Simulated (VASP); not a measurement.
Wanted: the native input for a VASP 6.6.1 run.

* Task: single point
* Functional: PBE
* Dispersion: D3(BJ)
* Potentials or basis: VASP PAW PBE potentials, release 64 (C, H)
* Cutoff: 520 eV
* k mesh: 1 × 1 × 1
* Occupations: fermi-dirac, width 0.02 eV
* Spin: no spin polarisation
* Dipole correction: no
* Further INCAR settings: LREAL = Auto; ALGO = Normal; EDIFF = 1e-06; NBANDS = 58

The structure of H4C lies in POSCAR:

```
H4C
1.0
    7.3876590000      0.0000000000      0.0000000000
    0.0000000000      7.3876590000      0.0000000000
    0.0000000000      0.0000000000      7.3876590000
C H
8 32
Direct
    0.0341733600      0.9250526173      0.5301982870
    0.6476842332      0.3501690479      0.9329921560
    0.8429854447      0.3870934318      0.4624410922
    0.3407437655      0.4412059717      0.5221973721
    0.7597050149      0.8357483770      0.0965671328
    0.2423875153      0.6602977435      0.0747979728
    0.5255280096      0.9001644881      0.6525295477
    0.1490080523      0.1619377759      0.9838892477
    0.0384705435      0.8196712379      0.6344732977
    0.0688838839      1.0558929375      0.5901769308
   -0.1022233530      0.9320470683      0.4729752502
    0.1314351586      0.8923849904      0.4228282252
    0.5125317901      0.3154100852      0.8832050008
    0.6433608198      0.3659078230      1.0805534609
    0.6912505347      0.4766192445      0.8700814293
    0.7434720487      0.2426714892      0.8975861858
    0.9303958693      0.4266341149      0.5756480140
    0.9267970737      0.3368568084      0.3510291737
    0.7654267285      0.5050511881      0.4170440421
    0.7496346608      0.2808569112      0.5069317406
    0.2758220618      0.3616446349      0.6289927438
    0.3995602865      0.3485651329      0.4217141048
    0.4478228033      0.5246893707      0.5817916655
    0.2403907221      0.5280654571      0.4563474352
    0.8703271074      0.8697795368      0.1887370604
    0.6472110069      0.9307328979      0.1163579389
    0.7136579561      0.6971879761      0.1237996329
    0.8083310106      0.8452503202     -0.0437809217
    0.1288913609      0.5862263392      0.1362017430
    0.2611625831      0.7899103633      0.1452169899
    0.2132990193      0.6864600774     -0.0682902196
    0.3662353165      0.5789915005      0.0854656976
    0.5617868427      1.0267527156      0.7204762706
    0.6080416534      0.7899778002      0.7088073103
    0.5513930478      0.9126246867      0.5060263741
    0.3814691294      0.8704709993      0.6757091078
    0.1158233653      0.2909427890      0.9182664514
    0.2448231574      0.1859496050      1.0951174484
    0.2100370485      0.0696788478      0.8850704791
    0.0255795671      0.1013592976      1.0380926281
```

These files were run (other wordings do the same):

INCAR

```
SYSTEM = H4C
  ALGO = Normal
  EDIFF = 1E-6
  ENCUT = 520
  GGA = PE
  GGA_COMPAT = .FALSE.
  ISIF = 2
  ISMEAR = -1
  IVDW = 12
  LASPH = .TRUE.
  LCHARG = .TRUE.
  LELF = .TRUE.
  LREAL = Auto
  LVHAR = .TRUE.
  LWAVE = .FALSE.
  NBANDS = 58
  NELM = 120
  PREC = Accurate
  SIGMA = 0.02
```

KPOINTS

```
k-points
0
G
  1 1 1
  0 0 0
```

Potentials or basis: VASP PAW PBE potentials, release 64 (C, H).

Command:

```bash
$ cat potpaw_PBE.64/C/POTCAR potpaw_PBE.64/H/POTCAR > POTCAR
$ mpirun -np 1 vasp_gam > vasp.out
```

Results of the run:

```
Pressure                   : -0.2 GPa
Largest force              : 0.251 eV/Å
Band gap on the k mesh     : 7.42 eV
Dispersion energy per atom : -0.033 eV
```

Caveat: the k points lie up to 0.85 Å⁻¹ apart.

Wall time 69 s on 1 thread of Intel(R) Xeon(R) Processor (Emerald Rapids) (shared host), peak memory 0.37 GiB.
